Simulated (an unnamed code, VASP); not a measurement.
# H18C8N4O5: VASP beside the unnamed code

```
H C N O
1.0
     5.15900   -2.44427    0.01349
     5.15900    2.44427    0.01349
    -0.19158    0.00000   11.51423
H C N O
18 8 4 5
Direct
  0.75730 0.32990 0.76773
  0.67010 0.24270 0.23227
  0.92799 0.03138 0.60302
  0.96862 0.07201 0.39698
  0.08837 0.17726 0.94540
  0.82274 0.91163 0.05460
  0.38454 0.92598 0.86569
  0.07402 0.61546 0.13431
  0.16311 0.29957 0.82784
  0.70043 0.83689 0.17216
  0.42984 0.83264 0.52989
  0.16736 0.57016 0.47011
  0.54784 0.85316 0.67058
  0.14684 0.45216 0.32942
  0.25188 0.19070 0.59745
  0.80930 0.74812 0.40255
  0.63585 0.48411 0.04048
  0.51589 0.36415 0.95952
  0.91346 0.89333 0.82870
  0.10667 0.08654 0.17130
  0.97137 0.10069 0.77996
  0.89931 0.02863 0.22004
  0.11703 0.94213 0.66472
  0.05787 0.88297 0.33528
  0.35067 0.95497 0.61309
  0.04503 0.64933 0.38691
  0.07191 0.63242 0.77315
  0.36758 0.92809 0.22685
  0.16454 0.12337 0.85881
  0.87663 0.83546 0.14119
  0.25541 0.62761 0.68692
  0.37239 0.74459 0.31308
  0.72835 0.97065 0.91112
  0.02935 0.27165 0.08888
  0.44942 0.55058 0.00000
```

Alike in both runs: functional PBE; dispersion D3(BJ); k mesh 4 × 4 × 2; occupations gaussian, width 0.1 eV; no spin polarisation.

The unnamed code relaxed the structure, and its values are those at the end. VASP's run is a single point on that final structure, the one shown.

```csv
,VASP,unnamed code
version,VASP 6.6.1,unnamed code
potentials or method,"VASP PAW PBE potentials, release 64 (H, C, N, O)","scalar-relativistic, plane waves, PAW"
plane-wave cutoff (eV),520,420
valence electrons in the cell,100,100
```

The unnamed code gave:

```
gap on the k mesh at the Fermi level (eV) : 3.69
least direct gap on the mesh (eV)         : 3.78
pressure (GPa)                            : 0.0
rms of the force components (eV/Å)        : 0.005
```

Question: Estimate VASP's values.

Answer: gap on the k mesh at the Fermi level (eV): 3.69; least direct gap on the mesh (eV): 3.78; pressure (GPa): 0.2; rms of the force components (eV/Å): 0.066.

Time and hardware:

|  | VASP | unnamed code |
| --- | --- | --- |
| wall time | not given | 72 s |
| run on | 1 core | 8 threads |
| processor | Intel Xeon Platinum 8488C (Sapphire Rapids) | Arm Neoverse V1 |
| launch command | `mpirun -np 1 vasp_std > vasp.out` | `dft run input.yaml --threads 8 --pin off --max-ram 16384MiB --backend cpu --events-out ev --progress --plain --runs-dir out` |

Each time is that of a single run on a host shared with other jobs, which can slow it. The unnamed code's time covers its whole relaxation, of 12 steps. The unnamed code was a development build.
